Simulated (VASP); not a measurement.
A run of VASP 6.6.1:

Contents of INCAR:

```
SYSTEM = Be2Sn
PREC = Accurate
ENCUT = 600
EDIFF = 1E-6
ISMEAR = -1
SIGMA = 0.02
LREAL = .FALSE.
LASPH = .TRUE.
NELM = 120
ALGO = Normal
ISIF = 2
LWAVE = .FALSE.
LCHARG = .FALSE.
GGA = PE
NBANDS = 16
GGA_COMPAT = .FALSE.
```

Contents of KPOINTS:

```
Automatic mesh
0
G
  6 6 6
  0 0 0
```

The input POSCAR:

```
Be2Sn
1.0
    0.0000000000      2.9015655568      2.9015655568
    2.9015655568      0.0000000000      2.9015655568
    2.9015655568      2.9015655568      0.0000000000
Sn Be
1 2
Direct
    0.0000000000      0.0000000000      0.0000000000
    0.2500000000      0.2500000000      0.2500000000
    0.7500000000      0.7500000000      0.7500000000
```

Potentials or basis: VASP PAW PBE potentials, release 64 (Sn_d, Be).

Launch:

```console
$ cat potpaw_PBE.64/Sn_d/POTCAR potpaw_PBE.64/Be/POTCAR > POTCAR
$ mpirun -np 1 vasp_std > vasp.out
```

Hardware: 1 thread of Intel Xeon 8481C (shared host).

**Question.** How long does it take, and how much memory?

**Answer.** Run time: 15 s on 1 thread of Intel Xeon 8481C, with other jobs on the host, peak memory 0.2 GiB. Counts: scf iterations 12, k points 16.
